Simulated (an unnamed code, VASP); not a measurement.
## Al2Cu: VASP beside the unnamed code

The input INCAR:

```
SYSTEM = Al2Cu
PREC = Accurate ; ENCUT = 600
EDIFF = 1E-6 ; ISMEAR = 0
SIGMA = 0.1 ; LREAL = .FALSE.
LASPH = .TRUE. ; NELM = 120
ALGO = Normal ; ISIF = 2
LWAVE = .FALSE. ; LCHARG = .FALSE.
GGA = PS ; NBANDS = 16
GGA_COMPAT = .FALSE.
```

File KPOINTS:

```
regular mesh
0
G
  6 6 6
  0 0 0
```

Contents of POSCAR:

```
Al2Cu
1.0
   -2.0246340906      2.0246340906      2.8630707062
    2.0246340906     -2.0246340906      2.8630707062
    2.0246340906      2.0246340906     -2.8630707062
Al Cu
2 1
Direct
    0.7500000000      0.2500000000      0.5000000000
    0.2500000000      0.7500000000      0.5000000000
    0.5000000000      0.5000000000      0.0000000000
```

Input for the unnamed code:

```yaml
crystal:
  lattice:
    - [-2.0246340906, 2.0246340906, 2.8630707062]
    - [2.0246340906, -2.0246340906, 2.8630707062]
    - [2.0246340906, 2.0246340906, -2.8630707062]
  atoms:
    - { symbol: Al, position: [0.75, 0.25, 0.5] }
    - { symbol: Al, position: [0.25, 0.75, 0.5] }
    - { symbol: Cu, position: [0.5, 0.5, 0.0] }
basis:
  ecutwfc: 420
kpoints:
  mp_grid: { grid: [6, 6, 6] }
hamiltonian:
  xc: pbesol
  pseudopotentials: { kind: paw, paw: { folder: soft_1 } }
scf:
  occupations: { method: gaussian, width: 0.1 }
output:
  forces: true
  stress: true
  eigenvalues: true
```

Alike in both runs: task single point; functional PBEsol; k mesh 6 × 6 × 6; occupations gaussian, width 0.1 eV; no spin polarisation.

|  | VASP | unnamed code |
| --- | --- | --- |
| version | VASP 6.6.1 | unnamed code |
| potentials or method | VASP PAW PBE potentials, release 64 (Al, Cu) | scalar-relativistic, plane waves, PAW |
| plane-wave cutoff (eV) | 600 | 420 |
| valence electrons in the cell | 17 | 25 |

The unnamed code gave:

```
gap on the k mesh at the Fermi level (eV) : none
pressure (GPa)                            : -0.1
```

Question: Estimate VASP's values.

Answer: gap on the k mesh at the Fermi level (eV): none; pressure (GPa): 0.1.

VASP's potentials were made for PBE, not for PBEsol, and the unnamed code warns of the same on its side. A gap of «none» marks a metal or a gap that the smearing closes. VASP's potentials hold 17 valence electrons a cell and the unnamed code's 25, so a difference there can come from the potentials and not from the codes.

The k mesh is coarse, so the values compare programs but aren't converged.

Cost of the runs:

- unnamed code: 0.85 s of wall time on 2 threads of an Intel Xeon at 2.3 GHz, started by `dft run input.yaml --threads 2 --pin off --max-ram 6144MiB --backend cpu --events-out ev --progress --plain --runs-dir out`.

Each run was timed once on a host shared with other jobs, which can slow it. A time includes anything else that the run computed. The unnamed code was a development build. These times show the scale of the cost.
